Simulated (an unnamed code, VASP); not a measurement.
**One calculation of Si23H4O48, two programs**

```
Si O H
1.0
     9.83160    0.00000    0.00000
    -4.91580    8.51441    0.00000
     0.00000    0.00000   10.81820
Si O H
23 48 4
Direct
  0.26684 0.00098 0.16347
  0.00285 0.27037 0.33570
  0.23061 0.23541 0.00010
  0.26535 0.99775 0.66365
  0.99321 0.26636 0.83503
  0.23231 0.22851 0.50175
  0.26828 0.50274 0.16721
  0.99978 0.76761 0.33315
  0.23386 0.73303 0.99665
  0.99892 0.76669 0.83271
  0.23443 0.73561 0.49762
  0.76924 0.00430 0.16724
  0.49845 0.26709 0.33264
  0.72664 0.23202 0.00030
  0.76572 0.00123 0.66690
  0.49457 0.26577 0.83203
  0.73277 0.23381 0.49924
  0.76517 0.50083 0.16730
  0.50119 0.77037 0.33205
  0.73508 0.73690 0.00121
  0.76319 0.49956 0.66634
  0.50465 0.76921 0.83163
  0.73275 0.73549 0.49969
  0.06877 0.20662 0.44624
  0.29612 0.36583 0.10991
  0.14021 0.43474 0.27866
  0.20246 0.06990 0.05539
  0.36238 0.29444 0.39136
  0.43070 0.13842 0.22135
  0.06543 0.20987 0.94571
  0.30388 0.35177 0.61665
  0.13567 0.42902 0.77808
  0.19971 0.05743 0.54993
  0.35846 0.29582 0.88797
  0.42848 0.13645 0.72173
  0.06790 0.70632 0.44383
  0.29912 0.86841 0.10315
  0.13683 0.93004 0.27352
  0.20408 0.56985 0.05801
  0.36398 0.79940 0.38658
  0.43429 0.64068 0.22152
  0.06775 0.70498 0.94236
  0.29936 0.86433 0.60902
  0.13503 0.93004 0.77389
  0.20585 0.56995 0.55544
  0.35939 0.78706 0.88338
  0.45745 0.64843 0.71430
  0.56833 0.20467 0.44119
  0.79072 0.36288 0.10970
  0.63447 0.43318 0.27686
  0.70322 0.06912 0.05732
  0.86583 0.29920 0.39139
  0.93374 0.14158 0.22412
  0.56175 0.20462 0.94369
  0.79140 0.36227 0.61097
  0.63035 0.43231 0.77517
  0.70537 0.06909 0.55548
  0.85400 0.29271 0.88822
  0.93076 0.13663 0.72449
  0.56846 0.70787 0.44230
  0.79902 0.86851 0.11014
  0.63944 0.93563 0.27729
  0.70548 0.57144 0.05743
  0.86379 0.79712 0.38999
  0.93059 0.63562 0.22438
  0.56975 0.70901 0.94538
  0.79447 0.86456 0.61073
  0.63681 0.93933 0.77827
  0.70413 0.56993 0.55610
  0.86338 0.79661 0.88968
  0.92852 0.63351 0.72462
  0.45230 0.54777 0.72534
  0.22975 0.35611 0.67555
  0.30280 0.58497 0.59564
  0.12036 0.46911 0.72178
```

Alike in both runs: task single point; functional r2SCAN; k mesh 1 × 1 × 1; occupations gaussian, width 0.02 eV; no spin polarisation.

|  | VASP | unnamed code |
| --- | --- | --- |
| version | VASP 6.6.1 | unnamed code |
| potentials or method | VASP PAW PBE potentials, release 64 (Si, O, H) | scalar-relativistic, plane waves, PAW |
| plane-wave cutoff (eV) | 520 | 500 |
| valence electrons in the cell | 384 | 384 |

|  | VASP | unnamed code | unnamed code less VASP |
| --- | --- | --- | --- |
| gap on the k mesh at the Fermi level (eV) | 6.31 | 6.32 | +0.003 |
| least direct gap on the mesh (eV) | 6.31 | 6.32 | +0.003 |

VASP's potentials were made for PBE, not for r2SCAN.

Run times:

- unnamed code: 13 s of wall time on 4 threads of an Intel Xeon Platinum 8488C (Sapphire Rapids), started by `dft run input.yaml --threads 4 --pin off --max-ram 16384MiB --backend cpu --events-out ev --progress --plain --runs-dir out`.

Each time is that of a single run on a host shared with other jobs, which can slow it. A time includes anything else that the run computed. The unnamed code was a development build.
